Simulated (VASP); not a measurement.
The system is ScAlN2.

```xyz
4
Lattice="1.6113 0.9303 5.2033 -1.6113 0.9303 5.2033 0.0000 -1.8606 5.2033" Properties=species:S:1:pos:R:3 pbc="T T T"
Sc    0.0000    0.0000    0.0000
Al    0.0000    0.0000    7.8049
N     0.0000    0.0000    3.7464
N     0.0000    0.0000   11.8635
```

```yaml
Program: VASP 6.6.1
Task: relaxation of cell and atoms
Functional: PBE
Potentials_or_basis: VASP PAW PBE potentials, release 64 (Sc_sv, Al, N)
Cutoff: 600 eV
k_mesh: 5 × 5 × 5
Occupations: gaussian, width 0.15 eV
Spin: no spin polarisation
```

At the start: pressure -25.2 GPa; volume 11.70 Å³/atom.

Task: Where does the relaxation end?

Result: Over 5 steps the energy falls by 169.0 meV/atom and the volume is 9.98 Å³/atom (-14.7 %); space group R-3m (No. 166, to 0.1 Å) before and after.

The path:
| step | energy change (eV) | largest force (eV/Å) | pressure (GPa) | volume (Å³) |
| --- | --- | --- | --- | --- |
| 1 | 0.0000 | 1.0276 | -25.18 | 46.80 |
| 2 | -0.2340 | 0.2136 | 34.44 | 35.42 |
| 3 | -0.6632 | 0.5478 | 0.13 | 39.91 |
| 4 | -0.6634 | 0.5320 | 0.87 | 39.78 |
| 5 | -0.6762 | 0.0272 | 0.44 | 39.91 |

Final structure:
```
Sc Al N
1.0
     1.52755    0.88193    4.93748
    -1.52755    0.88193    4.93748
     0.00000   -1.76387    4.93748
Sc Al N
1 1 2
Direct
  0.00000 0.00000 0.00000
  0.50000 0.50000 0.50000
  0.24341 0.24341 0.24341
  0.75660 0.75660 0.75660
```

Caveat: the k points lie up to 0.48 Å⁻¹ apart in the final cell.

The PBE cell relaxation behind this (4 atoms in its input) needed 4.3 min of wall time on one MPI rank of Intel Xeon 8481C. Command: `mpirun -np 1 vasp_std > vasp.out`. The host was shared with other jobs.
